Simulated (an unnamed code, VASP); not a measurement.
**Zn2CdSeS2: VASP beside the unnamed code**

```
CELL_PARAMETERS angstrom
4.44595 0.00000 0.00000
0.00000 4.44595 0.00000
0.00000 0.00000 5.84990
ATOMIC_POSITIONS crystal
Zn 0.00000 0.50000 0.00000
Zn 0.50000 0.00000 0.00000
Cd 0.00000 0.00000 0.50000
Se 0.00000 0.00000 0.00000
S 0.50000 0.50000 0.27076
S 0.50000 0.50000 0.72924
```

Alike in both runs: task relaxation of cell and atoms; functional PBE; k mesh 3 × 3 × 2; occupations gaussian, width 0.15 eV; no spin polarisation.

|  | VASP | unnamed code |
| --- | --- | --- |
| version | VASP 6.6.1 | unnamed code |
| potentials or method | VASP PAW PBE potentials, release 64 (Zn, Cd, Se, S) | scalar-relativistic, plane waves, PAW |
| plane-wave cutoff (eV) | 500 | 420 |
| valence electrons in the cell | 54 | 72 |

The unnamed code gave:

- gap on the k mesh at the Fermi level, each at its own relaxed structure (eV): none
- relaxed volume (Å³/atom): 21.66
- relaxed length of the cell vector where the two differ most in proportion (Å): 5.555

Question: Which values does VASP return?

Answer: gap on the k mesh at the Fermi level, each at its own relaxed structure (eV): none; relaxed volume (Å³/atom): 21.75; relaxed length of the cell vector where the two differ most in proportion (Å): 5.570.

A gap of «none» marks a metal or a gap that the smearing closes. VASP's potentials hold 54 valence electrons a cell and the unnamed code's 72, so a difference there can come from the potentials and not from the codes.

The k mesh is coarse, so the values compare programs but aren't converged.

How long it took:

- unnamed code: 30 s of wall time on 1 thread of an Intel Xeon at 2.5 GHz (Skylake/Cascade Lake), started by `dft run input.yaml --threads 1 --pin off --max-ram 2560MiB --backend cpu --events-out ev --progress --plain --runs-dir out`.

Each time is that of a single run on a shared host, so it is rough. The unnamed code's time covers its whole relaxation, of 5 steps. The unnamed code was a development build. These times show the scale of the cost.
